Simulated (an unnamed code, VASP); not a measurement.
## SnGe7 in VASP and in the unnamed code

```xyz
16
Lattice="8.3003 0.0000 0.0000 -4.1501 7.1882 0.0000 0.0000 0.0000 6.8127" Properties=species:S:1:pos:R:3 pbc="T T T"
Sn    0.0000    4.7922    3.8366
Sn    4.1501    2.3961    0.4303
Ge    2.1565    6.0372    2.9382
Ge   -2.1565    6.0372    2.9382
Ge    0.0000    2.3021    2.9382
Ge    4.1501    2.3961    3.1056
Ge    4.1501    4.8254    3.8313
Ge    2.0463    1.1814    3.8313
Ge    6.2540    1.1814    3.8313
Ge    4.1501    4.8862    6.3446
Ge    1.9936    1.1510    6.3446
Ge    6.3066    1.1510    6.3446
Ge    0.0000    4.7922    6.5120
Ge    2.1038    6.0068    0.4249
Ge   -2.1038    6.0068    0.4249
Ge    0.0000    2.3629    0.4249
```

Alike in both runs: functional PBE; k mesh 3 × 3 × 3; occupations gaussian, width 0.2 eV; no spin polarisation.

The unnamed code relaxed the structure, and its values are those at the end. VASP's run is a single point on that final structure, the one shown.

```csv
,VASP,unnamed code
version,VASP 6.6.1,unnamed code
potentials or method,"VASP PAW PBE potentials, release 64 (Sn_d, Ge_d)","scalar-relativistic, plane waves, PAW"
plane-wave cutoff (eV),520,420
valence electrons in the cell,224,224
```

```csv
,VASP,unnamed code,unnamed code less VASP
gap on the k mesh at the Fermi level (eV),none,none,-
pressure (GPa),0.0,0.0,+0.04
rms of the force components (eV/Å),0.008,0.008,+0.0003
```

A gap of «none» marks a metal or a gap that the smearing closes. The functional is the same, so the differences come from potentials, cutoffs and numerics.

Time and hardware:

|  | VASP | unnamed code |
| --- | --- | --- |
| wall time | not given | 167 s |
| run on | 1 core | 1 thread |
| processor | Intel Xeon 8259CL | Intel Xeon at 2.7 GHz |
| launch command | `mpirun -np 1 vasp_std > vasp.out` | `dft run input.yaml --threads 1 --pin off --max-ram 2560MiB --backend cpu --events-out ev --progress --plain --runs-dir out` |

Each run was timed once on a shared host, so it is rough. The unnamed code's time covers its whole relaxation, of 5 steps. The unnamed code was a development build. These times show the scale of the cost.
